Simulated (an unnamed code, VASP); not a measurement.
KTl2MoF6: VASP beside the unnamed code

The input INCAR:

```
  PREC = Accurate
  ENCUT = 520
  EDIFF = 1E-6
  ISMEAR = 0
  SIGMA = 0.05
  LREAL = False
  LASPH = True
  NELM = 100
  ALGO = Normal
  ISIF = 2
  LWAVE = False
  LCHARG = False
  NBANDS = 56
```

The input KPOINTS:

```
Automatic mesh
0
Gamma
  6 6 6
```

The input POSCAR:

```
KTl2MoF6
1.0
    0.0000000000      4.4885000000      4.4885000000
    4.4885000000      0.0000000000      4.4885000000
    4.4885000000      4.4885000000      0.0000000000
K Tl Mo F
1 2 1 6
Direct
    0.5000000000      0.5000000000      0.5000000000
    0.2500000000      0.2500000000      0.2500000000
    0.7500000000      0.7500000000      0.7500000000
    0.0000000000      0.0000000000      0.0000000000
    0.7730000000      0.2270000000      0.2270000000
    0.2270000000      0.7730000000      0.2270000000
    0.2270000000      0.7730000000      0.7730000000
    0.7730000000      0.2270000000      0.7730000000
    0.2270000000      0.2270000000      0.7730000000
    0.7730000000      0.7730000000      0.2270000000
```

Input for the unnamed code:

```yaml
crystal:
  lattice:
    - [0.0, 4.4885, 4.4885]
    - [4.4885, 0.0, 4.4885]
    - [4.4885, 4.4885, 0.0]
  atoms:
    - { symbol: K, position: [0.5, 0.5, 0.5] }
    - { symbol: Tl, position: [0.25, 0.25, 0.25] }
    - { symbol: Tl, position: [0.75, 0.75, 0.75] }
    - { symbol: Mo, position: [0.0, 0.0, 0.0] }
    - { symbol: F, position: [0.773, 0.227, 0.227] }
    - { symbol: F, position: [0.227, 0.773, 0.227] }
    - { symbol: F, position: [0.227, 0.773, 0.773] }
    - { symbol: F, position: [0.773, 0.227, 0.773] }
    - { symbol: F, position: [0.227, 0.227, 0.773] }
    - { symbol: F, position: [0.773, 0.773, 0.227] }
basis:
  ecutwfc: 420
  fft_grid_basis: typed
kpoints:
  mp_grid: { grid: [6, 6, 6] }
hamiltonian:
  xc: lda
  pseudopotentials: { kind: paw }
scf:
  occupations: { method: gaussian, width: 0.05 }
output:
  forces: true
  stress: true
  eigenvalues: true
  bader: true
  write_density: true
  volumetric_format: npy
  elf: true
```

Alike in both runs: task single point; functional LDA; k mesh 6 × 6 × 6; occupations gaussian, width 0.05 eV; no spin polarisation.

|  | VASP | unnamed code |
| --- | --- | --- |
| version | VASP 6.6.1 | unnamed code |
| potentials or method | VASP PAW LDA potentials, release 64 (K_sv, Tl_d, Mo_sv, F) | scalar-relativistic, plane waves, PAW |
| plane-wave cutoff (eV) | 520 | 420 |
| valence electrons in the cell | 91 | 91 |

```tsv
	VASP	unnamed code	unnamed code less VASP
gap on the k mesh at the Fermi level (eV)	none	none	-
pressure (GPa)	-4.1	-4.4	-0.24
rms of the force components (eV/Å)	0.287	0.316	+0.0290
```

LDA's correlation is that of Perdew and Zunger in VASP and of Perdew and Wang (1992) in the unnamed code. Atom by atom the forces differ by 0.029 eV/Å (rms over components). A gap of «none» marks a metal or a gap that the smearing closes.

Spin-orbit coupling is off throughout.

Cost of the runs:

- unnamed code: 56 s of wall time on 2 threads of an Arm Neoverse N1, started by `dft run input.yaml --threads 2 --pin off --max-ram 4096MiB --backend cpu --events-out ev --progress --plain --runs-dir out`.

Each time is that of a single run on a host shared with other jobs, which can slow it. A run may also have computed things that aren't shown. The unnamed code was a development build. These times show the scale of the cost.
